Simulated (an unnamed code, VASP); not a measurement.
One calculation of Nb3Sn, two programs

The input INCAR:

```
SYSTEM = Nb3Sn
ALGO = All ; EDIFF = 1E-6
ENCUT = 590 ; GGA = PE
GGA_COMPAT = .FALSE. ; ISEARCH = 1
ISIF = 2 ; ISMEAR = 0
KPAR = 4 ; LASPH = .TRUE.
LCHARG = .FALSE. ; LREAL = .FALSE.
LWAVE = .FALSE. ; NBANDS = 63
NELM = 300 ; PREC = Accurate
SIGMA = 0.05
```

The input KPOINTS:

```
k-points
0
G
  6 6 6
  0 0 0
```

POSCAR

```
Nb3Sn
1.0
    5.2821000000      0.0000000000      0.0000000000
    0.0000000000      5.2821000000      0.0000000000
    0.0000000000      0.0000000000      5.2821000000
Nb Sn
6 2
Direct
    0.2500000000      0.0000000000      0.5000000000
    0.5000000000      0.7500000000      0.0000000000
    0.7500000000      0.0000000000      0.5000000000
    0.5000000000      0.2500000000      0.0000000000
    0.0000000000      0.5000000000      0.7500000000
    0.0000000000      0.5000000000      0.2500000000
    0.0000000000      0.0000000000      0.0000000000
    0.5000000000      0.5000000000      0.5000000000
```

Input for the unnamed code:

```yaml
crystal:
  lattice:
    - [5.2821, 0.0, 0.0]
    - [0.0, 5.2821, 0.0]
    - [0.0, 0.0, 5.2821]
  atoms:
    - { symbol: Nb, position: [0.25, 0.0, 0.5] }
    - { symbol: Nb, position: [0.5, 0.75, 0.0] }
    - { symbol: Nb, position: [0.75, 0.0, 0.5] }
    - { symbol: Nb, position: [0.5, 0.25, 0.0] }
    - { symbol: Nb, position: [0.0, 0.5, 0.75] }
    - { symbol: Nb, position: [0.0, 0.5, 0.25] }
    - { symbol: Sn, position: [0.0, 0.0, 0.0] }
    - { symbol: Sn, position: [0.5, 0.5, 0.5] }
basis:
  ecutwfc: 420
  ecutrho_ratio: 4
kpoints:
  mp_grid: { grid: [6, 6, 6] }
hamiltonian:
  xc: pbe
scf:
  occupations: { method: gaussian, width: 0.05 }
output:
  forces: true
  stress: true
  eigenvalues: true
```

Alike in both runs: task single point; functional PBE; k mesh 6 × 6 × 6; occupations gaussian, width 0.05 eV; no spin polarisation.

|  | VASP | unnamed code |
| --- | --- | --- |
| version | VASP 6.6.1 | unnamed code |
| potentials or method | VASP PAW PBE potentials, release 64 (Nb_sv, Sn_d) | scalar-relativistic, plane waves, PAW |
| plane-wave cutoff (eV) | 590 | 420 |
| valence electrons in the cell | 106 | 106 |

The unnamed code gave:

```
gap on the k mesh at the Fermi level (eV) : none
pressure (GPa)                            : 3.5
```

Task: Estimate VASP's values.

Result: gap on the k mesh at the Fermi level (eV): none; pressure (GPa): 3.3.

A gap of «none» marks a metal or a gap that the smearing closes.

Cost of the runs:

|  | unnamed code | VASP |
| --- | --- | --- |
| wall time | 6.1 s | not given |
| run on | 4 threads | 4 cores (one MPI rank each) |
| processor | Intel Xeon at 2.5 GHz (Skylake/Cascade Lake) | Intel Xeon Platinum 8259CL (Skylake/Cascade Lake) |
| launch command | `dft run input.yaml --threads 4 --pin off --max-ram 10240MiB --backend cpu --events-out ev --progress --plain --runs-dir out` | `mpirun -np 4 vasp_std > vasp.out` |

Each time is that of a single run on a host shared with other jobs, which can slow it. A time includes anything else that the run computed. The unnamed code was a development build.
